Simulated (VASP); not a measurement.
**Gd: single point with PBE**

The system is Gd.

```
Gd
1.0
     3.70731    0.00000    0.00000
    -1.85366    3.21063    0.00000
     0.00000    0.00000    5.89601
Gd
2
Cartesian
  1.8537 1.0702 4.4220
  0.0000 2.1404 1.4740
```

```yaml
Program: VASP 6.6.1
Task: single point
Functional: PBE
Potentials_or_basis: VASP PAW PBE potentials, release 64 (Gd)
Cutoff: 520 eV
k_mesh: 8 × 8 × 5
Occupations: fermi-dirac, width 0.05 eV
Spin: collinear spin, ferromagnetic start
Starting_moments: "[7.0, 7.0] μB"
```

```yaml
Pressure: -1.4 GPa
Net_moment: 15.26 μB per cell
Site_moments: Gd +6.98 μB
Valence_electrons_inside_the_program's_atomic_spheres: Gd 15.17
```

Stress tensor (GPa, compression positive):
```
-1.48  0.00  0.00
 0.00 -1.48  0.00
 0.00  0.00 -1.15
```

Levels at points of the mesh, in eV from the Fermi level:
Spin up:
```tsv
k point	band 22	band 23	band 24	band 25	band 26	band 27	band 28	band 29
(0.00, 0.00, 0.00)	-4.87	-4.86	-2.40	0.83	1.29	1.29	1.44	1.87
(0.50, 0.00, 0.00)	-4.87	-2.14	-1.61	-1.20	-0.24	1.00	1.05	1.67
```
Spin down:
```csv
k point,band 7,band 8,band 9,band 10,band 11,band 12,band 13,band 14
"(0.00, 0.00, 0.00)",-20.09,-20.08,-4.11,-1.35,0.29,0.31,0.36,0.41
"(0.50, 0.00, 0.00)",-20.27,-20.17,-1.05,-0.80,-0.50,0.31,0.37,0.42
```

Wall time 7.7 min on 1 thread of Intel(R) Xeon(R) Platinum 8259CL CPU @ 2.50GHz (Skylake/Cascade Lake) (shared host), peak memory 0.28 GiB.

Caveat: spin-orbit coupling is left out, which moves the levels of the heavy elements; semilocal functionals describe open f shells poorly, which spoils levels, moments and volumes. The state reached can hang on the start; a lower one may exist.
